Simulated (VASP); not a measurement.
# CmTe: single point with PBEsol

The system is CmTe.

```
Cm Te
1.0
     4.18826    0.00000    0.00000
    -2.09413    3.62714    0.00000
     0.00000    0.00000    7.73026
Cm Te
2 2
Cartesian
  0.0000 2.4181 1.9326
  2.0941 1.2090 5.7977
  0.0000 0.0000 0.0000
  0.0000 0.0000 3.8651
```

| Item | Value |
| --- | --- |
| Program | VASP 6.6.1 |
| Task | single point |
| Functional | PBEsol |
| Potentials or basis | VASP PAW PBE potentials, release 64 (Cm, Te) |
| Cutoff | 520 eV |
| k mesh | 8 × 8 × 4 |
| Occupations | gaussian, width 0.05 eV |
| Spin | collinear spin |
| Starting moments | [7.24, 7.24, 0.0, 0.0] μB |
| Dipole correction | no |
| Further INCAR settings | ALGO = Normal; EDIFF = 1e-07; NBANDS = 36 |

```json
{"Pressure": "-0.5 GPa", "Net moment": "13.80 μB per cell", "Site moments": "Cm +6.64; Te -0.04 μB", "Valence electrons inside the program's atomic spheres": "Cm 16.19; Te 3.51"}
```

Stress tensor (GPa, compression positive):
```
-0.54  0.00  0.00
 0.00 -0.54  0.00
 0.00  0.00 -0.34
```

Levels at points of the mesh, in eV from the Fermi level:
Spin up:
```tsv
k point	band 28	band 29	band 30	band 31	band 32	band 33	band 34	band 35
(0.00, 0.00, 0.00)	-1.56	-1.56	-0.99	-0.98	0.27	0.27	0.76	0.76
(0.50, 0.00, 0.00)	-2.92	-1.76	-1.66	-1.56	0.69	1.27	1.83	1.94
(0.00, 0.00, 0.50)	-2.27	-2.27	-2.27	0.89	0.89	1.34	1.34	1.34
(0.50, 0.00, 0.50)	-2.90	-2.44	-2.44	-0.11	-0.11	2.71	2.71	2.72
```
Spin down:
| k point | band 15 | band 16 | band 17 | band 18 | band 19 | band 20 |
| --- | --- | --- | --- | --- | --- | --- |
| (0.00, 0.00, 0.00) | -2.56 | -1.94 | -0.45 | -0.01 | 0.19 | 0.46 |
| (0.50, 0.00, 0.00) | -2.58 | -2.35 | -1.00 | 0.08 | 0.32 | 0.45 |
| (0.00, 0.00, 0.50) | -2.71 | -2.71 | 0.05 | 0.05 | 0.52 | 0.52 |
| (0.50, 0.00, 0.50) | -3.07 | -3.07 | -0.24 | -0.24 | 0.42 | 0.42 |

Run time: 8.4 min on 1 thread of Intel(R) Xeon(R) Platinum 8488C (Sapphire Rapids), with other jobs on the host, peak memory 0.42 GiB.

Caveat: the magnetic or orbital state may not be the lowest; the PAW data sets were made with another functional, which shifts forces and pressure a little; spin-orbit coupling is left out, which moves the levels of the heavy elements.
